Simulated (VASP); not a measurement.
Input of a VASP 6.6.1 run:

The input INCAR:

```
PREC = Accurate
ENCUT = 520
EDIFF = 1E-7
ISMEAR = 0
SIGMA = 0.15
LREAL = False
LASPH = True
NELM = 80
ALGO = Normal
ISIF = 2
LWAVE = False
LCHARG = False
NBANDS = 11
```

File KPOINTS:

```
Automatic mesh
0
Gamma
  24 24 14
```

File POSCAR:

```
Si
1.0
   -1.6356629409     -1.6356629409      1.3048122898
   -1.6356629409      1.6356629409      1.3048122898
   -3.2713258818      0.0000000000     -2.6096245796
Si
2
Direct
    0.4769508985      0.4769508985      0.4969967010
    0.0230491015      0.0230491015      0.0030032990
```

Potentials or basis: VASP PAW LDA potentials, release 64 (Si).

Command:

```console
$ cat potpaw_LDA.64/Si/POTCAR > POTCAR
$ mpirun -np 1 vasp_std > vasp.out
```

(1) Estimate the band gap on the k mesh.

(2) Estimate the largest force.

(3) Estimate the pressure.

Answers

(1) zero (bands 4 and 5 overlap by 8.77 eV).

(2) 0.061 eV/Å.

(3) 0.4 GPa.

Caveat: the cell differs from its parent crystal (atoms displaced along a vibrational mode).

The LDA single point behind this (2 atoms in its input) took 5.4 min of wall time on one MPI rank of Intel Xeon 6975P-C. The host was shared, so the time is rough.
